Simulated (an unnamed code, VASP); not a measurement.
## One calculation of Te2Pb3Se, two programs

```xyz
6
Lattice="-2.2867 2.2867 9.6710 2.2867 -2.2867 9.6710 2.2867 2.2867 -9.6710" Properties=species:S:1:pos:R:3 pbc="T T T"
Te    0.0000    0.0000   16.0882
Te    0.0000    0.0000    3.2539
Pb    0.0000    0.0000   12.7710
Pb    0.0000    0.0000    6.5711
Pb    0.0000    0.0000    0.0000
Se    0.0000    0.0000    9.6710
```

Alike in both runs: functional PBE; k mesh 12 × 12 × 12; occupations gaussian, width 0.02 eV; no spin polarisation.

The unnamed code relaxed the structure, and its values are those at the end. VASP's run is a single point on that final structure, the one shown.

|  | VASP | unnamed code |
| --- | --- | --- |
| version | VASP 6.6.1 | unnamed code |
| potentials or method | VASP PAW PBE potentials, release 64 (Te, Pb_d, Se) | scalar-relativistic, plane waves, PAW |
| plane-wave cutoff (eV) | 520 | 420 |
| valence electrons in the cell | 60 | 90 |

The unnamed code gave:

```
gap on the k mesh at the Fermi level (eV) : 0.52
least direct gap on the mesh (eV)         : 0.52
pressure (GPa)                            : 0.0
```

Problem. What did VASP give for the same quantities?

Solution. gap on the k mesh at the Fermi level (eV): 0.53; least direct gap on the mesh (eV): 0.53; pressure (GPa): 0.0.

The functional is the same, so the differences come from potentials, cutoffs and numerics. VASP's potentials hold 60 valence electrons a cell and the unnamed code's 90, so a difference there can come from the potentials and not from the codes.

Neither program's run includes spin-orbit coupling.

How long it took:

|  | unnamed code | VASP |
| --- | --- | --- |
| wall time | 90 s | not given |
| run on | 1 thread | 4 cores (one MPI rank each) |
| processor | AMD EPYC 9R45 (Zen 5) | virtual AMD Turin |
| launch command | `dft run input.yaml --threads 1 --pin off --max-ram 2560MiB --backend cpu --events-out ev --progress --plain --runs-dir out` | `mpirun -np 4 vasp_std > vasp.out` |

Each time is that of a single run on a shared host, so it is rough. The unnamed code's time covers its whole relaxation, of 2 steps. The unnamed code was a development build.
